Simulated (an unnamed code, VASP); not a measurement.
SiF2: VASP beside the unnamed code

INCAR

```
PREC = Accurate
ENCUT = 520
EDIFF = 1E-7
ISMEAR = 0
SIGMA = 0.005
LREAL = False
LASPH = True
NELM = 120
ALGO = Normal
ISIF = 2
LWAVE = False
LCHARG = False
GGA = PS
IBRION = 2
NSW = 100
EDIFFG = -0.01
ISYM = 0
GGA_COMPAT = False
NELMIN = 4
NELMDL = -8
```

File KPOINTS:

```
regular mesh
0
Gamma
  1 1 1
```

The input POSCAR:

```
SiF2
1.0
   15.0000000000      0.0000000000      0.0000000000
    0.0000000000     15.5000000000      0.0000000000
    0.0000000000      0.0000000000     16.0000000000
Si F
1 2
Direct
    0.5011452656      0.4994289404      0.4590852744
    0.5821286678      0.5013349585      0.5188195017
    0.4167260666      0.4992361011      0.5220952239
```

Input for the unnamed code:

```yaml
crystal:
  lattice:
    - [15.0, 0.0, 0.0]
    - [0.0, 15.5, 0.0]
    - [0.0, 0.0, 16.0]
  atoms:
    - { symbol: Si, position: [0.5011452656, 0.4994289404, 0.4590852744] }
    - { symbol: F, position: [0.5821286678, 0.5013349585, 0.5188195017] }
    - { symbol: F, position: [0.4167260666, 0.4992361011, 0.5220952239] }
  symmetry: { detect: false }
basis:
  ecutwfc: 420
kpoints:
  mp_grid: { grid: [1, 1, 1] }
hamiltonian:
  xc: pbesol
scf:
  occupations: { method: gaussian, width: 0.005 }
output:
  forces: true
  eigenvalues: true
relax:
  adjacent_minimum: "off"
  f_tol: 0.01
  max_steps: 80
```

Alike in both runs: task relaxation of the atoms; functional PBEsol; k mesh 1 × 1 × 1; occupations gaussian, width 0.005 eV; no spin polarisation.

|  | VASP | unnamed code |
| --- | --- | --- |
| version | VASP 6.6.1 | unnamed code |
| potentials or method | VASP PAW PBE potentials, release 64 (Si, F) | scalar-relativistic, plane waves, PAW |
| plane-wave cutoff (eV) | 520 | 420 |
| valence electrons in the cell | 18 | 18 |

The unnamed code gave:

| Quantity | Value |
| --- | --- |
| gap on the k mesh at the Fermi level, each at its own relaxed structure (eV) | 4.10 |

Q: Which values does VASP return?

A: gap on the k mesh at the Fermi level, each at its own relaxed structure (eV): 4.12.

VASP's potentials were made for PBE, not for PBEsol.
